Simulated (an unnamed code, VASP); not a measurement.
AlAs in VASP and in the unnamed code

Contents of INCAR:

```
ALGO     = Normal         # electronic algorithm
EDIFF    = 1E-7           # SCF threshold, eV
EDIFFG   = -0.002         # ionic threshold
ENCUT    = 450            # plane-wave cutoff, eV
GGA      = PS             # functional
GGA_COMPAT= False        
IBRION   = 2              # ionic algorithm
ISIF     = 2              # what is computed and relaxed
ISMEAR   = 0              # smearing method
LASPH    = True           # aspherical terms in the spheres
LCHARG   = False          # write CHGCAR
LREAL    = False          # projectors in reciprocal space
LWAVE    = False          # write WAVECAR
NELM     = 120            # most SCF steps
NELMIN   = 4            
NSW      = 60             # ionic steps
PREC     = Accurate       # precision mode
SIGMA    = 0.02           # smearing width, eV
```

Contents of KPOINTS:

```
k-points
0
Gamma
  9 9 9
```

POSCAR

```
AlAs
1.0
   -0.0229224524      2.8203872575      2.8203872575
    2.8203872575     -0.0229224524      2.8203872575
    2.8203872575      2.8203872575     -0.0229224524
Al As
1 1
Direct
   -0.0006548779     -0.0006548779     -0.0006548779
    0.2506548779      0.2506548779      0.2506548779
```

Input for the unnamed code:

```yaml
crystal:
  lattice:
    - [-0.0229224524, 2.8203872575, 2.8203872575]
    - [2.8203872575, -0.0229224524, 2.8203872575]
    - [2.8203872575, 2.8203872575, -0.0229224524]
  atoms:
    - { symbol: Al, position: [-0.0006548779, -0.0006548779, -0.0006548779] }
    - { symbol: As, position: [0.2506548779, 0.2506548779, 0.2506548779] }
basis:
  ecutwfc: 420
kpoints:
  mp_grid: { grid: [9, 9, 9] }
hamiltonian:
  xc: pbesol
  pseudopotentials: { kind: paw }
scf:
  occupations: { method: gaussian, width: 0.02 }
output:
  forces: true
  stress: true
  eigenvalues: true
relax:
  adjacent_minimum: "off"
  f_tol: 0.002
  max_steps: 40
```

Change from the starting cell: strained cell.

Alike in both runs: task relaxation of the atoms; functional PBEsol; k mesh 9 × 9 × 9; occupations gaussian, width 0.02 eV; no spin polarisation.

|  | VASP | unnamed code |
| --- | --- | --- |
| version | VASP 6.6.1 | unnamed code |
| potentials or method | VASP PAW PBE potentials, release 64 (Al, As), cutoff 450 eV | scalar-relativistic, plane waves, PAW |
| valence electrons in the cell | 8 | 18 |

|  | VASP | unnamed code | unnamed code less VASP |
| --- | --- | --- | --- |
| gap on the k mesh at the Fermi level, each at its own relaxed structure (eV) | 1.32 | 1.33 | +0.012 |

VASP's potentials were made for PBE, not for PBEsol. VASP's potentials hold 8 valence electrons a cell and the unnamed code's 18, so a difference there can come from the potentials and not from the codes. The unnamed code's warnings: stress scf threshold loose.

Noted on VASP's run: the relaxation stopped at its first step, so nothing moved.

Time and hardware:

- unnamed code: 3.3 s of wall time on 2 threads of an Intel Xeon at 2.3 GHz, started by `dft run input.yaml --threads 2 --pin off --max-ram 6144MiB --backend cpu --events-out ev --progress --plain --runs-dir out`.

Each run was timed once on a shared host, so it is rough. The unnamed code's time covers its whole relaxation, of 2 steps. The unnamed code was a development build. These times show the scale of the cost.
